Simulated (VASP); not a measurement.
# Be3Te (P-3) in VASP: single point with PBE

Aim: the single point of Be3Te with PBE.

Program: VASP 6.6.1. These are calculated values, not measurements. Logs are shortened: lines on timing, memory, paths and dates and some standing lists are left out, and cuts for length are marked.

## 1. The cell of the first run

The structure is trigonal, space group P-3 (No. 147). Conventional cell: a = 4.105 Å, b = 4.105 Å, c = 8.818 Å, α = 90.00°, β = 90.00°, γ = 120.00°. Within 2.9 Å of Be (site symmetry 1) lie 9 Be at 2.19 to 2.42 Å and 1 Te at 2.41 Å. Within 3.2 Å of Te (site symmetry 3) lie 3 Be at 2.41 Å.

## 2. Single point, PBE

Input file INCAR:

```
ALGO = Normal
EDIFF = 1E-6
ENCUT = 600
GGA = PE
GGA_COMPAT = False
ISIF = 2
ISMEAR = 0
LASPH = True
LCHARG = True
LELF = True
LREAL = False
LVHAR = True
LWAVE = False
NBANDS = 22
NELM = 120
PREC = Accurate
SIGMA = 0.1
```

Input file KPOINTS:

```
k-points
0
Gamma
  6 6 2
```

Input file POSCAR:

```
Be3Te
1.0
    4.1053964571      0.0000000000      0.0000000000
   -2.0526982285      3.5553776244      0.0000000000
    0.0000000000      0.0000000000      8.8180774001
Be Te
6 2
Direct
    0.6681148483      0.9938722190      0.9023616288
    0.9938722190      0.3257573708      0.0976383712
    0.3257573708      0.3318851517      0.9023616288
    0.3318851517      0.0061277810      0.0976383712
    0.0061277810      0.6742426292      0.9023616288
    0.6742426292      0.6681148483      0.0976383712
    0.3333333333      0.6666666667      0.3199399065
    0.6666666667      0.3333333333      0.6800600935
```

Potentials or basis: VASP PAW PBE potentials, release 64 (Be, Te).

Run with:

```
cat potpaw_PBE.64/Be/POTCAR potpaw_PBE.64/Te/POTCAR > POTCAR
mpirun -np 1 vasp_std > vasp.out
```

OUTCAR:

```text
EDIFF = 1E-6
   ENCUT = 600
   GGA = PE
   ISIF = 2
   ISMEAR = 0
   LASPH = True
   LREAL = False
   NELM = 120
   PREC = Accurate

 ion  position               nearest neighbor table
   1  0.668  0.994  0.902-   6 2.19   2 2.19   4 2.22   5 2.34   3 2.34   3 2.35   5 2.35   8 2.41

   2  0.994  0.326  0.098-   1 2.19   3 2.19   5 2.22   6 2.34   4 2.34   6 2.35   4 2.35   7 2.41

   3  0.326  0.332  0.902-   4 2.19   2 2.19   6 2.22   5 2.34   1 2.34   1 2.35   5 2.35   8 2.41

   4  0.332  0.006  0.098-   3 2.19   5 2.19   1 2.22   2 2.34   6 2.34   6 2.35   2 2.35   7 2.41

   5  0.006  0.674  0.902-   4 2.19   6 2.19   2 2.22   3 2.34   1 2.34   3 2.35   1 2.35   8 2.41

   6  0.674  0.668  0.098-   1 2.19   5 2.19   3 2.22   2 2.34   4 2.34   4 2.35   2 2.35   7 2.41

   7  0.333  0.667  0.320-   4 2.41   2 2.41   6 2.41
   8  0.667  0.333  0.680-   1 2.41   5 2.41   3 2.41

  LATTYP: Found a hexagonal cell.
 ALAT       =     4.1053964571
 C/A-ratio  =     2.1479234691

  Lattice vectors:

 A1 = (   4.1053964571,   0.0000000000,   0.0000000000)
 A2 = (  -2.0526982285,   3.5553776244,   0.0000000000)
 A3 = (   0.0000000000,   0.0000000000,   8.8180774001)

Analysis of symmetry for initial positions (statically):
=====================================================================
 Subroutine PRICEL returns:
 Original cell was already a primitive cell.

 Routine SETGRP: Setting up the symmetry group for a
 hexagonal supercell.

 Subroutine GETGRP returns: Found  6 space group operations
 (whereof  6 operations were pure point group operations)
 out of a pool of 24 trial point group operations.

The static configuration has the point symmetry S_6 .

Analysis of symmetry for dynamics (positions and initial velocities):
=====================================================================
 Subroutine PRICEL returns:
 Original cell was already a primitive cell.

 Routine SETGRP: Setting up the symmetry group for a
 hexagonal supercell.

 Subroutine GETGRP returns: Found  6 space group operations
 (whereof  6 operations were pure point group operations)
 out of a pool of 24 trial point group operations.

The dynamic configuration has the point symmetry S_6 .

 Subroutine INISYM returns: Found  6 space group operations
 (whereof  6 operations are pure point group operations),
 and found     1 'primitive' translations

----------------------------------------------------------------------------------------

                                     Primitive cell

  volume of cell :     128.7107

  direct lattice vectors                    reciprocal lattice vectors
     4.105396457  0.000000000  0.000000000     0.243581834  0.140632038  0.000000000
    -2.052698229  3.555377624  0.000000000     0.000000000  0.281264075  0.000000000
     0.000000000  0.000000000  8.818077400     0.000000000  0.000000000  0.113403405

  length of vectors
     4.105396457  4.105396457  8.818077400     0.281264075  0.281264075  0.113403405

  position of ions in fractional coordinates (direct lattice)
     0.668114848  0.993872219  0.902361629
     0.993872219  0.325757371  0.097638371
     0.325757371  0.331885152  0.902361629
     0.331885152  0.006127781  0.097638371
     0.006127781  0.674242629  0.902361629
     0.674242629  0.668114848  0.097638371
     0.333333333  0.666666667  0.319939906
     0.666666667  0.333333333  0.680060094

  ion indices of the primitive-cell ions
   primitive index   ion index
                 1           1
                 2           2
                 3           3
                 4           4
                 5           5
                 6           6
                 7           7
                 8           8

----------------------------------------------------------------------------------------

 KPOINTS: k-points

Automatic generation of k-mesh.
 Grid dimensions read from file:
 generate k-points for:    6    6    2

 Generating k-lattice:

  Cartesian coordinates                     Fractional coordinates (reciprocal lattice)
     0.040596972  0.023438673  0.000000000     0.166666667 -0.000000000  0.000000000
     0.000000000  0.046877346  0.000000000     0.000000000  0.166666667  0.000000000
     0.000000000  0.000000000  0.056701702     0.000000000  0.000000000  0.500000000

  Length of vectors
     0.046877346  0.046877346  0.056701702

  Shift w.r.t. Gamma in fractional coordinates (k-lattice)
     0.000000000  0.000000000  0.000000000

 Subroutine IBZKPT returns following result:
 ===========================================

 Found     16 irreducible k-points:

 Following reciprocal coordinates:
            Coordinates               Weight
  0.000000  0.000000  0.000000      1.000000
  0.166667  0.000000  0.000000      6.000000
  0.333333 -0.000000  0.000000      6.000000
  0.500000  0.000000  0.000000      3.000000
  0.166667  0.166667  0.000000      6.000000
  0.333333  0.166667  0.000000      6.000000
[... 8 lines left out ...]
 -0.333333  0.500000  0.500000      6.000000
  0.333333  0.333333  0.500000      2.000000
   k-points           NKPTS =     16   k-points in BZ     NKDIM =     16   number of bands    NBANDS=     22
   number of dos      NEDOS =    301   number of ions     NIONS =      8
   total plane-waves  NPLWV =  90720
   dimension x,y,z NGX =    36 NGY =   36 NGZ =   70
   dimension x,y,z NGXF=    72 NGYF=   72 NGZF=  140
   ions per type =               6   2
   NGX,Y,Z   is equivalent  to a cutoff of  14.58, 14.58, 13.20 a.u.
   NGXF,Y,Z  is equivalent  to a cutoff of  29.16, 29.16, 26.39 a.u.
 SYSTEM =  unknown system
   PREC   = accura    normal or accurate (medium, high low for compatibility)
   ISTART =      0    job   : 0-new  1-cont  2-samecut
   ICHARG =      2    charge: 1-file 2-atom 10-const
   ISPIN  =      1    spin polarized calculation?
   LNONCOLLINEAR =      F non collinear calculations
   LSORBIT =      F    spin-orbit coupling
   LASPH  =      T    aspherical Exc in radial PAW
   ENCUT  =  600.0 eV  44.10 Ry    6.64 a.u.   8.20  8.20 17.61*2*pi/ulx,y,z
   NELM   =    120;   NELMIN=  2; NELMDL= -5     # of ELM steps
   EDIFF  = 0.1E-05   stopping-criterion for ELM
   LREAL  =      F    real-space projection
   EDIFFG = 0.1E-04   stopping-criterion for IOM
   NSW    =      0    number of steps for IOM
   IBRION =     -1    ionic relax: 0-MD 1-quasi-New 2-CG
   NFREE  =      0    steps in history (QN), initial steepest desc. (CG)
   ISIF   =      2    stress and relaxation
   ISYM   =      2    0-nonsym 1-usesym 2-fastsym
   POTIM  = 0.5000    time-step for ionic-motion
   TEBEG  =    0.0;   TEEND  =   0.0 temperature during run
   PSTRESS=    0.0 pullay stress
   NELECT =      24.0000    total number of electrons
   NUPDOWN=      -1.0000    fix difference up-down
   EMIN   =  10.00;   EMAX   =-10.00  energy-range for DOS
   EFERMI =   0.00;   METHOD = LEGACY
   ISMEAR =     0;   SIGMA  =   0.10  broadening in eV -4-tet -1-fermi 0-gaus
   EFERMI_NEDOS =   21; number of points for ismear=-14 and -15
   IALGO  =     38    algorithm
   IMIX   =      4    mixing-type and parameters
     AMIX     =   0.40;   BMIX     =  1.00
     AMIX_MAG =   1.60;   BMIX_MAG =  1.00
  volume/ion in A,a.u.               =      16.09       108.57
  Fermi-wavevector in a.u.,A,eV,Ry     =   0.935277  1.767418 11.901606  0.874743
  Thomas-Fermi vector in A             =   2.062168
   LORBIT       =      0    0 simple, 1 ext, 2 COOP (PROOUT), +10 PAW based schemes
   GGA     = PE    functional components
   LHFCALC =     F    Hartree Fock is set to
   AEXX    =    0.0000 exact exchange contribution
   IVDW    =     0    specifies the selected vdW correction
   LEPSILON=     F    determine dielectric tensor
   LRPA    =     F    only Hartree local field effects (RPA)
 non-spin polarized calculation
 Gauss-broadening in eV      SIGMA  =   0.10
  energy-cutoff  :      600.00
  volume of cell :      128.71
 maximum number of plane-waves:      4314
 NGX is ok and might be reduce to    36

 number of electron      24.0000000 magnetization

 Free energy of the ion-electron system (eV)
  ---------------------------------------------------
  ext. energy  EPLUGINS =         0.00000000
  ---------------------------------------------------
  free energy    TOTEN  =       -27.48823674 eV

  energy without entropy =      -27.48094294  energy(sigma->0) =      -27.48458984

 E-fermi :   5.2953     XC(G=0):  -9.2385

 val. band max:        5.2496295122   @ k =   0.1667   0.1667   0.0000
 cond. band min:       5.4360606706   @ k =   0.1667   0.1667   0.5000
 fundamental gap:      0.1864311583
 Fermi energy:         5.2952881863

 k-point     1 :       0.0000    0.0000    0.0000
  band No.  band energies     occupation
      1      -7.1307      2.00000
      2      -6.6207      2.00000
      3      -3.7031      2.00000
      4       0.8126      2.00000
      5       1.0861      2.00000
      6       3.5703      2.00000
[... 14 lines left out ...]
     21      10.7282      0.00000
     22      10.9239      0.00000

 k-point     2 :       0.1667    0.0000    0.0000
  band No.  band energies     occupation
      1      -6.9484      2.00000
      2      -6.4730      2.00000
      3      -3.4835      2.00000
      4       0.8091      2.00000
      5       1.0400      2.00000
      6       1.5315      2.00000
[... 14 lines left out ...]
     21      11.0618      0.00000
     22      11.2028      0.00000

 k-point     3 :       0.3333   -0.0000    0.0000
  band No.  band energies     occupation
      1      -6.4984      2.00000
      2      -6.1531      2.00000
      3      -2.8679      2.00000
      4      -0.6386      2.00000
      5       0.4751      2.00000
      6       0.8405      2.00000
[... 14 lines left out ...]
     21      11.2808      0.00000
     22      11.5333      0.00000
[... 276 lines left out ...]
 k-point    15 :      -0.3333    0.5000    0.5000
  band No.  band energies     occupation
      1      -6.1327      2.00000
      2      -6.0743      2.00000
      3      -2.2983      2.00000
      4      -1.2414      2.00000
      5      -0.0369      2.00000
      6       0.5327      2.00000
[... 14 lines left out ...]
     21      11.9529      0.00000
     22      12.0359      0.00000

 k-point    16 :       0.3333    0.3333    0.5000
  band No.  band energies     occupation
      1      -5.9784      2.00000
      2      -5.9784      2.00000
      3      -1.5378      2.00000
      4      -1.3273      2.00000
      5      -1.3273      2.00000
      6       0.6428      2.00000
[... 14 lines left out ...]
     21      11.0816      0.00000
     22      12.4996      0.00000

------------------------ aborting loop because EDIFF is reached ----------------------------------------

  FORCE on cell =-STRESS in cart. coord.  units (eV):
  Direction    XX          YY          ZZ          XY          YZ          ZX
  --------------------------------------------------------------------------------------
  -------------------------------------------------------------------------------------
  Total        0.0067096      0.0067096     -0.0873523     -0.0000000     -0.0000000      0.0000000
  in kB        0.0835200      0.0835200     -1.0873522     -0.0000001     -0.0000000      0.0000000
  external PRESSURE =      -0.3067707 kB  Pullay stress =       0.0000000 kB

 VOLUME and BASIS-vectors are now :
 -----------------------------------------------------------------------------
  energy-cutoff  :      600.00
  volume of cell :      128.71
      direct lattice vectors                 reciprocal lattice vectors
     4.105396457  0.000000000  0.000000000     0.243581834  0.140632038  0.000000000
    -2.052698229  3.555377624  0.000000000     0.000000000  0.281264075  0.000000000
     0.000000000  0.000000000  8.818077400     0.000000000  0.000000000  0.113403405

 POSITION                                       TOTAL-FORCE (eV/Angst)
 -----------------------------------------------------------------------------------
      0.70276      3.53359      7.95709        -0.064062     -0.009801     -0.010833
      3.41156      1.15819      0.86098        -0.040519      0.050579      0.010833
      0.65610      1.17998      7.95709         0.023543      0.060380     -0.010833
      1.34994      0.02179      0.86098         0.064062      0.009801      0.010833
     -1.35886      2.39719      7.95709         0.040519     -0.050579     -0.010833
      1.39660      2.37540      0.86098        -0.023543     -0.060380      0.010833
     -0.00000      2.37025      2.82125        -0.000000      0.000000     -0.026263
      2.05270      1.18513      5.99682        -0.000000      0.000000      0.026263
 -----------------------------------------------------------------------------------
    total drift:                               -0.000000     -0.000000     -0.000000

  FREE ENERGIE OF THE ION-ELECTRON SYSTEM (eV)
  ---------------------------------------------------
  free  energy   TOTEN  =       -27.4882367390 eV

  energy  without entropy=      -27.4809429439  energy(sigma->0) =      -27.48458984
```

Run time: 62 s. Hardware: 1 thread of Intel Xeon 8481C, shared host; peak memory 0.3 GiB.

Results:

```
Free energy            : -27.4882 eV
Pressure               : 0.0 GPa
Largest force          : 0.066 eV/Å
Band gap on the k mesh : zero (bands 12 and 13 overlap by 0.43 eV)
```

Forces in eV/Å, atoms in the order of the input:
```
Be  -0.064 -0.010 -0.011
Be  -0.041  0.051  0.011
Be   0.024  0.060 -0.011
Be   0.064  0.010  0.011
Be   0.041 -0.051 -0.011
Be  -0.024 -0.060  0.011
Te   0.000  0.000 -0.026
Te   0.000  0.000  0.026
```

Caveat: semilocal functionals underestimate gaps, and a narrow one can read as zero; spin-orbit coupling is left out, which moves the levels of the heavy elements; this functional lacks dispersion, which binds layers or chains, so the pressure and a relaxed spacing across them are unreliable.

The gap in the log of VASP goes by the Fermi energy; the results here count the filled bands.